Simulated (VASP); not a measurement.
# Hg2TeF2 (P6/mmm) in VASP: single point with PBE

Aim: the single point of Hg2TeF2 with PBE.

Everything below comes from runs of VASP 6.6.1. Logs are shortened: lines on timing, memory, paths and dates and some standing lists are left out, and cuts for length are marked.

**1. The cell of the first run**

The structure is hexagonal, space group P6/mmm (No. 191). Conventional cell: a = 5.869 Å, b = 5.869 Å, c = 4.221 Å, α = 90.00°, β = 90.00°, γ = 120.00°. Hg (site symmetry -6m2) has 2 F at 2.11 Å within 2.8 Å. Te (site symmetry 6/mmm) has 6 F at 3.39 Å and 12 Hg at 3.99 Å and 2 Te at 4.22 Å within 4.5 Å. F (site symmetry -6m2) has 2 Hg at 2.11 Å within 2.8 Å.

The cell was generated, and may not be a known phase.

**2. Single point, PBE**

Input file INCAR:

```
SYSTEM = Hg2TeF2
  PREC = Accurate
  ENCUT = 600
  EDIFF = 1E-6
  ISMEAR = 0
  SIGMA = 0.15
  LREAL = .FALSE.
  LASPH = .TRUE.
  NELM = 120
  ALGO = Normal
  ISIF = 2
  LWAVE = .FALSE.
  LCHARG = .TRUE.
  GGA = PE
  LELF = .TRUE.
  LVHAR = .TRUE.
  NBANDS = 30
  GGA_COMPAT = .FALSE.
```

Input file KPOINTS:

```
Automatic mesh
0
G
  2 2 3
  0 0 0
```

Input file POSCAR:

```
Hg2TeF2
1.0
    5.8691682285      0.0000000000      0.0000000000
   -2.9345841143      5.0828487850      0.0000000000
    0.0000000000      0.0000000000      4.2212250459
Hg Te F
2 1 2
Direct
    0.3333333333      0.6666666667      0.5000000000
    0.6666666667      0.3333333333      0.5000000000
    0.0000000000      0.0000000000      0.0000000000
    0.3333333333      0.6666666667      0.0000000000
    0.6666666667      0.3333333333      0.0000000000
```

Potentials or basis: VASP PAW PBE potentials, release 64 (Hg, Te, F).

The run is started by

```sh
cat potpaw_PBE.64/Hg/POTCAR potpaw_PBE.64/Te/POTCAR potpaw_PBE.64/F/POTCAR > POTCAR
mpirun -np 1 vasp_std > vasp.out
```

OUTCAR:

```text
SYSTEM = Hg2TeF2
   PREC = Accurate
   ENCUT = 600
   EDIFF = 1E-6
   ISMEAR = 0
   LREAL = .FALSE.
   LASPH = .TRUE.
   NELM = 120
   ISIF = 2
   GGA = PE

 ion  position               nearest neighbor table
   1  0.333  0.667  0.500-   4 2.11   4 2.11   2 3.39   2 3.39   2 3.39
   2  0.667  0.333  0.500-   5 2.11   5 2.11   1 3.39   1 3.39   1 3.39
   3  0.000  0.000  0.000-
   4  0.333  0.667  0.000-   1 2.11   1 2.11
   5  0.667  0.333  0.000-   2 2.11   2 2.11

  LATTYP: Found a hexagonal cell.
 ALAT       =     5.8691682285
 C/A-ratio  =     0.7192203191

  Lattice vectors:

 A1 = (   5.8691682285,   0.0000000000,   0.0000000000)
 A2 = (  -2.9345841143,   5.0828487850,   0.0000000000)
 A3 = (   0.0000000000,   0.0000000000,   4.2212250459)

Analysis of symmetry for initial positions (statically):
=====================================================================
 Subroutine PRICEL returns:
 Original cell was already a primitive cell.

 Routine SETGRP: Setting up the symmetry group for a
 hexagonal supercell.

 Subroutine GETGRP returns: Found 24 space group operations
 (whereof 24 operations were pure point group operations)
 out of a pool of 24 trial point group operations.

The static configuration has the point symmetry D_6h.

Analysis of symmetry for dynamics (positions and initial velocities):
=====================================================================
 Subroutine PRICEL returns:
 Original cell was already a primitive cell.

 Routine SETGRP: Setting up the symmetry group for a
 hexagonal supercell.

 Subroutine GETGRP returns: Found 24 space group operations
 (whereof 24 operations were pure point group operations)
 out of a pool of 24 trial point group operations.

The dynamic configuration has the point symmetry D_6h.

 Subroutine INISYM returns: Found 24 space group operations
 (whereof 24 operations are pure point group operations),
 and found     1 'primitive' translations

----------------------------------------------------------------------------------------

                                     Primitive cell

  volume of cell :     125.9280

  direct lattice vectors                    reciprocal lattice vectors
     5.869168229  0.000000000  0.000000000     0.170381894  0.098370032  0.000000000
    -2.934584114  5.082848785  0.000000000     0.000000000  0.196740065  0.000000000
     0.000000000  0.000000000  4.221225046     0.000000000  0.000000000  0.236898054

  length of vectors
     5.869168229  5.869168229  4.221225046     0.196740065  0.196740065  0.236898054

  position of ions in fractional coordinates (direct lattice)
     0.333333333  0.666666667  0.500000000
     0.666666667  0.333333333  0.500000000
     0.000000000  0.000000000  0.000000000
     0.333333333  0.666666667  0.000000000
     0.666666667  0.333333333  0.000000000

  ion indices of the primitive-cell ions
   primitive index   ion index
                 1           1
                 2           2
                 3           3
                 4           4
                 5           5

----------------------------------------------------------------------------------------

 KPOINTS: Automatic mesh

Automatic generation of k-mesh.
 Grid dimensions read from file:
 generate k-points for:    2    2    3

 Generating k-lattice:

  Cartesian coordinates                     Fractional coordinates (reciprocal lattice)
     0.085190947  0.049185016  0.000000000     0.500000000  0.000000000  0.000000000
     0.000000000  0.098370032  0.000000000     0.000000000  0.500000000  0.000000000
     0.000000000  0.000000000  0.078966018     0.000000000  0.000000000  0.333333333

  Length of vectors
     0.098370032  0.098370032  0.078966018

  Shift w.r.t. Gamma in fractional coordinates (k-lattice)
     0.000000000  0.000000000  0.000000000

 Subroutine IBZKPT returns following result:
 ===========================================

 Found      4 irreducible k-points:

 Following reciprocal coordinates:
            Coordinates               Weight
  0.000000  0.000000  0.000000      1.000000
  0.500000  0.000000  0.000000      3.000000
  0.000000  0.000000  0.333333      2.000000
  0.500000  0.000000  0.333333      6.000000
   k-points           NKPTS =      4   k-points in BZ     NKDIM =      4   number of bands    NBANDS=     30
   number of dos      NEDOS =    301   number of ions     NIONS =      5
   total plane-waves  NPLWV =  82944
   dimension x,y,z NGX =    48 NGY =   48 NGZ =   36
   dimension x,y,z NGXF=    96 NGYF=   96 NGZF=   72
   ions per type =               2   1   2
   NGX,Y,Z   is equivalent  to a cutoff of  13.60, 13.60, 14.18 a.u.
   NGXF,Y,Z  is equivalent  to a cutoff of  27.19, 27.19, 28.36 a.u.
 SYSTEM =  Hg2TeF2
   PREC   = accura    normal or accurate (medium, high low for compatibility)
   ISTART =      0    job   : 0-new  1-cont  2-samecut
   ICHARG =      2    charge: 1-file 2-atom 10-const
   ISPIN  =      1    spin polarized calculation?
   LNONCOLLINEAR =      F non collinear calculations
   LSORBIT =      F    spin-orbit coupling
   LASPH  =      T    aspherical Exc in radial PAW
   ENCUT  =  600.0 eV  44.10 Ry    6.64 a.u.  11.72 11.72  8.43*2*pi/ulx,y,z
   NELM   =    120;   NELMIN=  2; NELMDL= -5     # of ELM steps
   EDIFF  = 0.1E-05   stopping-criterion for ELM
   LREAL  =      F    real-space projection
   EDIFFG = 0.1E-04   stopping-criterion for IOM
   NSW    =      0    number of steps for IOM
   IBRION =     -1    ionic relax: 0-MD 1-quasi-New 2-CG
   NFREE  =      0    steps in history (QN), initial steepest desc. (CG)
   ISIF   =      2    stress and relaxation
   ISYM   =      2    0-nonsym 1-usesym 2-fastsym
   POTIM  = 0.5000    time-step for ionic-motion
   TEBEG  =    0.0;   TEEND  =   0.0 temperature during run
   PSTRESS=    0.0 pullay stress
   NELECT =      44.0000    total number of electrons
   NUPDOWN=      -1.0000    fix difference up-down
   EMIN   =  10.00;   EMAX   =-10.00  energy-range for DOS
   EFERMI =   0.00;   METHOD = LEGACY
   ISMEAR =     0;   SIGMA  =   0.15  broadening in eV -4-tet -1-fermi 0-gaus
   EFERMI_NEDOS =   21; number of points for ismear=-14 and -15
   IALGO  =     38    algorithm
   IMIX   =      4    mixing-type and parameters
     AMIX     =   0.40;   BMIX     =  1.00
     AMIX_MAG =   1.60;   BMIX_MAG =  1.00
  volume/ion in A,a.u.               =      25.19       169.96
  Fermi-wavevector in a.u.,A,eV,Ry     =   1.153059  2.178966 18.089568  1.329546
  Thomas-Fermi vector in A             =   2.289706
   LORBIT       =      0    0 simple, 1 ext, 2 COOP (PROOUT), +10 PAW based schemes
   GGA     = PE    functional components
   LHFCALC =     F    Hartree Fock is set to
   AEXX    =    0.0000 exact exchange contribution
   IVDW    =     0    specifies the selected vdW correction
   LEPSILON=     F    determine dielectric tensor
   LRPA    =     F    only Hartree local field effects (RPA)
 non-spin polarized calculation
 Gauss-broadening in eV      SIGMA  =   0.15
  energy-cutoff  :      600.00
  volume of cell :      125.93
 maximum number of plane-waves:      4223
 NGX is ok and might be reduce to    48

 number of electron      44.0000005 magnetization

 Free energy of the ion-electron system (eV)
  ---------------------------------------------------
  ext. energy  EPLUGINS =         0.00000000
  ---------------------------------------------------
  free energy    TOTEN  =        -8.68035544 eV

  energy without entropy =       -8.67441810  energy(sigma->0) =       -8.67738677

 E-fermi :   1.4392     XC(G=0):  -8.9598

 val. band max:        1.1951242302   @ k =   0.0000   0.0000   0.3333
 cond. band min:       1.6230479460   @ k =   0.0000   0.0000   0.0000
 fundamental gap:      0.4279237158
 Fermi energy:         1.4392081770

 k-point     1 :       0.0000    0.0000    0.0000
  band No.  band energies     occupation
      1     -22.2774      2.00000
      2     -22.2120      2.00000
      3      -8.5131      2.00000
      4      -5.2690      2.00000
      5      -5.2690      2.00000
      6      -5.2541      2.00000
[... 22 lines left out ...]
     29       8.9486      0.00000
     30       9.9344      0.00000

 k-point     2 :       0.5000    0.0000    0.0000
  band No.  band energies     occupation
      1     -22.2553      2.00000
      2     -22.2336      2.00000
      3      -8.5048      2.00000
      4      -5.4332      2.00000
      5      -5.4226      2.00000
      6      -5.2781      2.00000
[... 22 lines left out ...]
     29       9.1034      0.00000
     30       9.7827      0.00000

 k-point     3 :       0.0000    0.0000    0.3333
  band No.  band energies     occupation
      1     -22.1264      2.00000
      2     -22.0627      2.00000
      3      -8.2441      2.00000
      4      -7.5715      2.00000
      5      -7.4911      2.00000
      6      -5.8009      2.00000
[... 22 lines left out ...]
     29       6.8775      0.00000
     30      10.3375      0.00000

 k-point     4 :       0.5000    0.0000    0.3333
  band No.  band energies     occupation
      1     -22.1049      2.00000
      2     -22.0838      2.00000
      3      -8.2942      2.00000
      4      -7.5438      2.00000
      5      -7.5176      2.00000
      6      -5.8687      2.00000
[... 22 lines left out ...]
     29       9.1393      0.00000
     30       9.7402      0.00000

------------------------ aborting loop because EDIFF is reached ----------------------------------------

  FORCE on cell =-STRESS in cart. coord.  units (eV):
  Direction    XX          YY          ZZ          XY          YZ          ZX
  --------------------------------------------------------------------------------------
  -------------------------------------------------------------------------------------
  Total       -0.0423802     -0.0423802      1.6273230      0.0000000      0.0000000      0.0000000
  in kB       -0.5392020     -0.5392020     20.7043737      0.0000000      0.0000000      0.0000000
  external PRESSURE =       6.5419899 kB  Pullay stress =       0.0000000 kB

 VOLUME and BASIS-vectors are now :
 -----------------------------------------------------------------------------
  energy-cutoff  :      600.00
  volume of cell :      125.93
      direct lattice vectors                 reciprocal lattice vectors
     5.869168229  0.000000000  0.000000000     0.170381894  0.098370032  0.000000000
    -2.934584114  5.082848785  0.000000000     0.000000000  0.196740065  0.000000000
     0.000000000  0.000000000  4.221225046     0.000000000  0.000000000  0.236898054

 POSITION                                       TOTAL-FORCE (eV/Angst)
 -----------------------------------------------------------------------------------
     -0.00000      3.38857      2.11061         0.000000     -0.000000      0.000000
      2.93458      1.69428      2.11061        -0.000000      0.000000      0.000000
      0.00000      0.00000      0.00000         0.000000      0.000000      0.000000
     -0.00000      3.38857      0.00000        -0.000000      0.000000      0.000000
      2.93458      1.69428      0.00000         0.000000     -0.000000     -0.000000
 -----------------------------------------------------------------------------------
    total drift:                               -0.000000      0.000000      0.000000

  FREE ENERGIE OF THE ION-ELECTRON SYSTEM (eV)
  ---------------------------------------------------
  free  energy   TOTEN  =        -8.6803554368 eV

  energy  without entropy=       -8.6744180991  energy(sigma->0) =       -8.67738677
```

Wall time 37 s (1 thread of Intel Xeon 8481C, shared host); peak memory 0.27 GiB.

What came out:

```
Free energy            : -8.6804 eV
Pressure               : 0.7 GPa
Band gap on the k mesh : 0.43 eV (least direct gap 0.67 eV)
```

Levels at points of the mesh, in eV from the valence-band top:
```
           k point  band 20  band 21  band 22  band 23  band 24  band 25
(0.00, 0.00, 0.00)    -2.82    -0.27    -0.27     0.43     0.63     3.42
(0.50, 0.00, 0.00)    -2.73    -1.28    -0.44     0.50     0.77     4.03
```

Caveat: the k points lie up to 0.62 Å⁻¹ apart; spin-orbit coupling is left out, which moves the levels of the heavy elements. A k mesh can miss the band edges.
